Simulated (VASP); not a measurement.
Input of a VASP 6.6.1 run:

INCAR

```
PREC = Accurate
ENCUT = 600
EDIFF = 1E-6
ISMEAR = 0
SIGMA = 0.05
LREAL = F
LASPH = T
NELM = 200
ALGO = Normal
ISIF = 2
LWAVE = F
LCHARG = F
LMAXMIX = 4
LDAU = T
LDAUTYPE = 2
LDAUL = 2 -1
LDAUU = 4 0
LDAUJ = 0 0
LDAUPRINT = 1
GGA = PE
NBANDS = 33
GGA_COMPAT = F
```

File KPOINTS:

```
Automatic mesh
0
Gamma
  8 8 8
```

The input POSCAR:

```
TiO2
1.0
   -1.8308501506      1.8308501506      5.3142256471
    1.8308501506     -1.8308501506      5.3142256471
    1.8308501506      1.8308501506     -5.3142256471
Ti O
2 4
Direct
    0.0000000000      0.0000000000      0.0000000000
    0.7500000000      0.2500000000      0.5000000000
    0.2103819804      0.2103819804      0.0000000000
    0.9603819804      0.4603819804      0.5000000000
    0.5396180196      0.0396180196      0.5000000000
    0.7896180196      0.7896180196      0.0000000000
```

Potentials or basis: VASP PAW PBE potentials, release 64 (Ti_sv, O).

Launch:

```console
$ cat potpaw_PBE.64/Ti_sv/POTCAR potpaw_PBE.64/O/POTCAR > POTCAR
$ mpirun -np 1 vasp_std > vasp.out
```

Question: Predict the pressure.

Answer: 8.7 GPa.

Question: What does it give for the largest force?

Answer: 1.494 eV/Å.

Question: Estimate the band gap on the k mesh.

Answer: 2.64 eV (least direct gap 3.05 eV).

Forces in eV/Å, atoms in the order of the input:
```
Ti   0.000  0.000  0.000
Ti   0.000  0.000  0.000
O    0.000  0.000 -1.494
O    0.000  0.000 -1.494
O    0.000  0.000  1.494
O    0.000  0.000  1.494
```

Caveat: the stress differs along the axes, from -12 to 19 GPa; forces of over 1 eV/Å act on the atoms, so gaps and moduli don't describe the material at rest. A k mesh can miss the band edges.

Run time: the PBE+U single point behind this (6 atoms in its input) took 7 min of wall time on one MPI rank of virtual AMD Turin. The host was shared with other jobs.
